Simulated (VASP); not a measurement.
**Nb3B5: single point with PBE**

The system is Nb3B5.

```
Nb B
1.0
     5.40622    0.00000    0.00000
    -2.70311    4.68192    0.00000
     0.00000    0.00000    3.21925
Nb B
3 5
Direct
  0.67391 0.67391 0.50000
  0.32609 0.00000 0.50000
  0.00000 0.32609 0.50000
  0.00000 0.65605 0.00000
  0.33333 0.66667 0.00000
  0.34395 0.34395 0.00000
  0.66667 0.33333 0.00000
  0.65605 0.00000 0.00000
```

This cell differs from its parent crystal: atoms taken out.

```yaml
Program: VASP 6.6.1
Task: single point
Functional: PBE
Potentials_or_basis: VASP PAW PBE potentials, release 64 (Nb_sv, B)
Cutoff: 500 eV
k_mesh: 4 × 4 × 5
Occupations: gaussian, width 0.2 eV
Spin: no spin polarisation
```

```yaml
Pressure: -0.7 GPa
Largest_force: 0.051 eV/Å
Band_gap_on_the_k_mesh: zero (bands 27 and 28 overlap by 1.75 eV)
```

Forces on the atoms (eV/Å):
```
Nb  -0.003 -0.005  0.000
Nb   0.006  0.000  0.000
Nb  -0.003  0.005  0.000
B    0.025 -0.044  0.000
B    0.000  0.000  0.000
B    0.025  0.044  0.000
B    0.000  0.000  0.000
B   -0.051  0.000  0.000
```

Stress tensor (GPa, compression positive):
```
-0.75  0.00  0.00
 0.00 -0.75  0.00
 0.00  0.00 -0.67
```

Levels at points of the mesh, in eV from the Fermi level:
| k point | band 24 | band 25 | band 26 | band 27 | band 28 | band 29 | band 30 | band 31 |
| --- | --- | --- | --- | --- | --- | --- | --- | --- |
| (0.00, 0.00, 0.00) | -2.29 | -2.24 | -2.24 | 1.26 | 1.30 | 1.33 | 1.33 | 1.40 |
| (0.50, 0.00, 0.00) | -1.94 | -1.56 | -1.22 | -0.75 | 1.02 | 1.44 | 1.66 | 2.24 |

Run time: 58 s on 1 thread of AMD EPYC (Zen 3), on a shared host, peak memory 0.16 GiB.

Caveat: the k points lie up to 0.39 Å⁻¹ apart, too coarse for converged energies and pressures of a metal; the cell differs from its parent crystal (atoms taken out).
